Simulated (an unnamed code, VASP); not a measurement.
Co in VASP and in the unnamed code

Contents of INCAR:

```
SYSTEM = Co
PREC = Accurate ; ENCUT = 520
EDIFF = 1E-7 ; ISMEAR = -1
SIGMA = 0.05 ; LREAL = .FALSE.
LASPH = .TRUE. ; NELM = 150
ALGO = Normal ; ISIF = 2
LWAVE = .FALSE. ; LCHARG = .FALSE.
ISPIN = 2 ; MAGMOM = 2 2
LORBIT = 11 ; LMAXMIX = 4
GGA = PS ; NBANDS = 20
```

KPOINTS

```
regular mesh
0
G
  19 19 10
  0 0 0
```

The input POSCAR:

```
Co
1.0
    2.5356834805      0.0000000000      0.0000000000
   -1.2678417403      2.1959663102      0.0000000000
    0.0000000000      0.0000000000      4.1180935048
Co
2
Direct
    0.3333333333      0.6666666667      0.2500000000
    0.6666666667      0.3333333333      0.7500000000
```

Input for the unnamed code:

```yaml
crystal:
  lattice:
    - [2.5356834805, 0.0, 0.0]
    - [-1.2678417403, 2.1959663102, 0.0]
    - [0.0, 0.0, 4.1180935048]
  atoms:
    - { symbol: Co, position: [0.3333333333, 0.6666666667, 0.25], spin: 2.0 }
    - { symbol: Co, position: [0.6666666667, 0.3333333333, 0.75], spin: 2.0 }
magnetization:
  spin_polarized: true
kpoints:
  mp_grid: { grid: [19, 19, 10] }
  band_path:
    path:
      - [0.0, 0.0, 0.0]
      - [0.5, 0.0, 0.0]
      - [0.3333333333, 0.3333333333, 0.0]
      - [0.0, 0.0, 0.0]
      - [0.0, 0.0, 0.5]
      - [0.5, 0.0, 0.5]
      - [0.3333333333, 0.3333333333, 0.5]
      - [0.0, 0.0, 0.5]
      - [0.5, 0.0, 0.5]
    npoints: 5
scf:
  occupations: { method: fermi_dirac, width: 0.05 }
hamiltonian:
  xc: pbesol
  pseudopotentials: { kind: all_electron, lapw: { basis_error: 0.0005 } }
output:
  forces: true
  stress: true
  eigenvalues: true
```

Change from the starting cell: volume scaled by 1.02.

Alike in both runs: task single point; functional PBEsol; k mesh 19 × 19 × 10; occupations fermi-dirac, width 0.05 eV; collinear spin.

```csv
,VASP,unnamed code
version,VASP 6.6.1,unnamed code
potentials or method,"VASP PAW PBE potentials, release 64 (Co), cutoff 520 eV","all-electron LAPW, scalar-relativistic"
```

The unnamed code gave:

| Item | Value |
| --- | --- |
| pressure (GPa) | -19.2 |
| traceless stress, the component that is largest in VASP (GPa) | -0.72 |
| net moment per atom (μB) | 1.66 |
| size of the moment on the site where the two differ most (μB) | 1.71 |

Estimate VASP's values.

pressure (GPa): -19.6; traceless stress, the component that is largest in VASP (GPa): -0.85; net moment per atom (μB): 1.65; size of the moment on the site where the two differ most (μB): 1.68.

VASP's potentials were made for PBE, not for PBEsol. Site moments also hang on the region over which each program counts them. The unnamed code ran all-electron here, and VASP with PAW potentials.

Time and hardware:

- unnamed code: 117 s of wall time on 1 thread of an Arm Neoverse V2, started by `dft run input.yaml --threads 1 --pin off --max-ram 3072MiB --backend cpu --events-out ev --progress --plain --runs-dir out`.

Each time is that of a single run on a shared host, so it is rough. A time includes anything else that the run computed. The unnamed code was a development build. These times show the scale of the cost.
